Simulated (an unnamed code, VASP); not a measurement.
# One calculation of MgF2, two programs

The input POSCAR:

```
MgF2
1.0
    4.6682361545      0.0000000000      0.0000000000
    0.0000000000      4.6682361545      0.0000000000
    0.0000000000      0.0000000000      3.0276291993
Mg F
2 4
Direct
    0.0000000000      0.0000000000      0.0000000000
    0.5000000000      0.5000000000      0.5000000000
    0.3029505751      0.3029505751      0.0000000000
    0.1970494249      0.8029505751      0.5000000000
    0.8029505751      0.1970494249      0.5000000000
    0.6970494249      0.6970494249      0.0000000000
```

The input INCAR.step1:

```
PREC     = Accurate       # precision mode
ENCUT    = 660            # plane-wave cutoff, eV
ISMEAR   = 0              # smearing method
SIGMA    = 0.01           # smearing width, eV
LREAL    = False          # projectors in reciprocal space
LASPH    = True           # aspherical terms in the spheres
NELM     = 120            # most SCF steps
NBANDS   = 25             # bands
GGA      = PE             # functional
ALGO     = Normal         # electronic algorithm
EDIFF    = 1E-5           # SCF threshold, eV
LWAVE    = True           # write WAVECAR
LCHARG   = False          # write CHGCAR
GGA_COMPAT= False
```

INCAR.step2

```
PREC     = Accurate       # precision mode
ENCUT    = 660            # plane-wave cutoff, eV
EDIFF    = 1E-6           # SCF threshold, eV
ISMEAR   = 0              # smearing method
SIGMA    = 0.01           # smearing width, eV
LREAL    = False          # projectors in reciprocal space
LASPH    = True           # aspherical terms in the spheres
NELM     = 120            # most SCF steps
ALGO     = Normal         # electronic algorithm
ISIF     = 2              # what is computed and relaxed
LWAVE    = False          # write WAVECAR
LCHARG   = True           # write CHGCAR
METAGGA  = R2SCAN         # meta-GGA
LMIXTAU  = True         
LELF     = True           # ELF
LVHAR    = True         
NBANDS   = 25             # bands
ISTART   = 1            
GGA_COMPAT= False
```

File KPOINTS:

```
regular mesh
0
Gamma
  6 6 8
```

Input for the unnamed code:

```yaml
crystal:
  lattice:
    - [4.6682361545, 0.0, 0.0]
    - [0.0, 4.6682361545, 0.0]
    - [0.0, 0.0, 3.0276291993]
  atoms:
    - { symbol: Mg, position: [0.0, 0.0, 0.0] }
    - { symbol: Mg, position: [0.5, 0.5, 0.5] }
    - { symbol: F, position: [0.3029505751, 0.3029505751, 0.0] }
    - { symbol: F, position: [0.1970494249, 0.8029505751, 0.5] }
    - { symbol: F, position: [0.8029505751, 0.1970494249, 0.5] }
    - { symbol: F, position: [0.6970494249, 0.6970494249, 0.0] }
kpoints:
  mp_grid: { grid: [6, 6, 8] }
  band_path:
    path:
      - [0.0, 0.0, 0.0]
      - [0.0, 0.5, 0.0]
      - [0.5, 0.5, 0.0]
      - [0.0, 0.0, 0.5]
      - [0.0, 0.5, 0.5]
      - [0.5, 0.5, 0.5]
    npoints: 1
hamiltonian:
  xc: r2scan
scf:
  occupations: { method: fixed }
  n_extra_bands: 5
output:
  forces: true
  stress: true
  eigenvalues: true
  write_density: true
  write_potential: true
  elf: true
  volumetric_format: npy
```

Change from the starting cell: epitaxial_xy strain +1.0%.

Alike in both runs: task single point; functional r2SCAN; k mesh 6 × 6 × 8; no spin polarisation.

|  | VASP | unnamed code |
| --- | --- | --- |
| version | VASP 6.6.1 | unnamed code |
| potentials or method | VASP PAW PBE potentials, release 64 (Mg, F) | plane waves, PAW |
| plane-wave cutoff (eV) | 660 | 500 |
| occupations | gaussian, width 0.01 eV | fixed |
| valence electrons in the cell | 32 | 48 |

```csv
,VASP,unnamed code,unnamed code less VASP
gap on the k mesh at the Fermi level (eV),7.96,8.00,+0.037
pressure (GPa),-2.7,-1.3,+1.44
"traceless stress, the component that is largest in VASP (GPa)",1.22,1.29,+0.067
```

VASP's potentials were made for PBE, not for r2SCAN. VASP's potentials hold 32 valence electrons a cell and the unnamed code's 48, so a difference there can come from the potentials and not from the codes.

How long it took:

- unnamed code: 5.5 s of wall time on 2 threads of an AMD EPYC 7R13 (Zen 3), started by `dft run input.yaml --threads 2 --pin off --max-ram 29491MiB --backend cpu --events-out ev --progress --plain --runs-dir out`.

Each time is that of a single run on a shared host, so it is rough. A time includes anything else that the run computed. The unnamed code was a development build.
